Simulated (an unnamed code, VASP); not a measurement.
One calculation of Ga, two programs

POSCAR

```
Ga
1.0
    4.3653200328      0.0000000000      0.0000000000
    0.0000000000      4.3653200328      0.0000000000
    0.0000000000      0.0000000000      4.3653200328
Ga
4
Direct
    0.8750000000      0.1250000000      0.6250000000
    0.3750000000      0.3750000000      0.3750000000
    0.1250000000      0.6250000000      0.8750000000
    0.6250000000      0.8750000000      0.1250000000
```

The input INCAR.step1:

```
SYSTEM = Ga
PREC = Accurate ; ENCUT = 520
ISMEAR = 0 ; SIGMA = 0.1
LREAL = .False. ; LASPH = .True.
NELM = 80 ; NBANDS = 34
GGA = PE ; ALGO = Normal
EDIFF = 1E-4 ; LWAVE = .True.
LCHARG = .False.
```

The input INCAR.step2:

```
SYSTEM = Ga
PREC = Accurate ; ENCUT = 520
EDIFF = 1E-6 ; ISMEAR = 0
SIGMA = 0.1 ; LREAL = .False.
LASPH = .True. ; NELM = 80
ALGO = Normal ; ISIF = 2
LWAVE = .False. ; LCHARG = .False.
METAGGA = R2SCAN ; LMIXTAU = .True.
NBANDS = 34 ; ISTART = 1
```

KPOINTS

```
regular mesh
0
Gamma
  10 10 10
  0 0 0
```

Input for the unnamed code:

```yaml
crystal:
  lattice:
    - [4.3653200328, 0.0, 0.0]
    - [0.0, 4.3653200328, 0.0]
    - [0.0, 0.0, 4.3653200328]
  atoms:
    - { symbol: Ga, position: [0.875, 0.125, 0.625] }
    - { symbol: Ga, position: [0.375, 0.375, 0.375] }
    - { symbol: Ga, position: [0.125, 0.625, 0.875] }
    - { symbol: Ga, position: [0.625, 0.875, 0.125] }
basis:
  ecutwfc: 500
kpoints:
  mp_grid: { grid: [10, 10, 10] }
  band_path:
    path:
      - [[0.0, 0.0, 0.0], [0.0, 0.5, 0.0], [0.5, 0.5, 0.0], [0.0, 0.0, 0.0], [0.5, 0.5, 0.5], [0.0, 0.5, 0.0]]
      - [[0.5, 0.5, 0.5], [0.5, 0.5, 0.0]]
    npoints: 14
hamiltonian:
  xc: r2scan
scf:
  occupations: { method: gaussian, width: 0.1 }
  n_extra_bands: 10
output:
  forces: true
  stress: true
  eigenvalues: true
  populations: true
  dos: { projected: true, de: 0.02, nscf_kmesh: { grid: [12, 12, 12] } }
  bader: true
  write_density: true
  write_potential: true
  elf: true
  volumetric_format: npy
```

Alike in both runs: task single point; functional r2SCAN; k mesh 10 × 10 × 10; occupations gaussian, width 0.1 eV; no spin polarisation.

|  | VASP | unnamed code |
| --- | --- | --- |
| version | VASP 6.6.1 | unnamed code |
| potentials or method | VASP PAW PBE potentials, release 64 (Ga_d) | scalar-relativistic, plane waves, PAW |
| plane-wave cutoff (eV) | 520 | 500 |
| valence electrons in the cell | 52 | 52 |

VASP gave:

| Property | Result |
| --- | --- |
| gap on the k mesh at the Fermi level (eV) | none |
| pressure (GPa) | -2.7 |

Task: What did the unnamed code give for the same quantities?

Result: gap on the k mesh at the Fermi level (eV): none; pressure (GPa): -2.8.

VASP's potentials were made for PBE, not for r2SCAN. A gap of «none» marks a metal or a gap that the smearing closes.

Cost of the runs:

|  | unnamed code | VASP |
| --- | --- | --- |
| wall time | 105 s | not given |
| run on | 1 thread | 1 core |
| processor | Arm Neoverse V2 | AMD EPYC 7R13 |
| launch command | `dft run input.yaml --threads 1 --pin off --max-ram 2560MiB --backend cpu --events-out ev --progress --plain --runs-dir out` | `mpirun -np 1 vasp_std > vasp.out` |

Each run was timed once on a shared host, so it is rough. A time includes anything else that the run computed. The unnamed code was a development build.
